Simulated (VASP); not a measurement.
Set up this calculation in VASP 6.6.1, as the native input.

| Quantity | Value |
| --- | --- |
| Task | single point |
| Functional | PBE |
| Dispersion | D3(BJ) |
| Potentials or basis | VASP PAW PBE potentials, release 64 (Hf_pv, S) |
| Cutoff | 400 eV |
| k mesh | 9 × 9 × 1 |
| Occupations | gaussian, width 0.02 eV |
| Spin | no spin polarisation |
| Dipole correction | yes |
| Further INCAR settings | ALGO = Normal; EDIFF = 1e-06; NBANDS = 18; NELMDL = -8 |

The structure of HfS2 lies in POSCAR:

```
HfS2
1.0
    3.4010000000      0.0000000000      0.0000000000
   -1.7005000000      2.9453523983      0.0000000000
    0.0000000000      0.0000000000     32.0000000000
Hf S
1 2
Direct
    0.0000000000      0.0000000000      0.5000000000
    0.3333333333      0.6666666667      0.5478437500
    0.6666666667      0.3333333333      0.4521562500
```

One way to write it, as run:

INCAR

```
SYSTEM = HfS2
  PREC = Accurate
  ENCUT = 400
  EDIFF = 1E-6
  ISMEAR = 0
  SIGMA = 0.02
  LREAL = .FALSE.
  LASPH = .TRUE.
  NELM = 120
  ALGO = Normal
  ISIF = 2
  LWAVE = .FALSE.
  LCHARG = .FALSE.
  LDIPOL = .TRUE.
  IDIPOL = 3
  DIPOL = 0.5 0.5 0.500
  GGA = PE
  IVDW = 12
  NBANDS = 18
  GGA_COMPAT = .FALSE.
  NELMDL = -8
```

KPOINTS

```
regular mesh
0
G
  9 9 1
  0 0 0
```

Potentials or basis: VASP PAW PBE potentials, release 64 (Hf_pv, S).

Command:

```sh
$ cat potpaw_PBE.64/Hf_pv/POTCAR potpaw_PBE.64/S/POTCAR > POTCAR
$ mpirun -np 1 vasp_std > vasp.out
```

Results of the run:

```yaml
Largest_force: 0.197 eV/Å
Band_gap_on_the_k_mesh: 0.41 eV (least direct gap 1.51 eV)
Dispersion_energy_per_atom: -0.257 eV
```

Caveat: semilocal functionals underestimate gaps, and a narrow one can read as zero; spin-orbit coupling is left out, which moves the levels of the heavy elements.

Wall time 3.4 min on 1 thread of Intel(R) Xeon(R) Processor (Emerald Rapids), with other jobs on the host, peak memory 0.35 GiB.
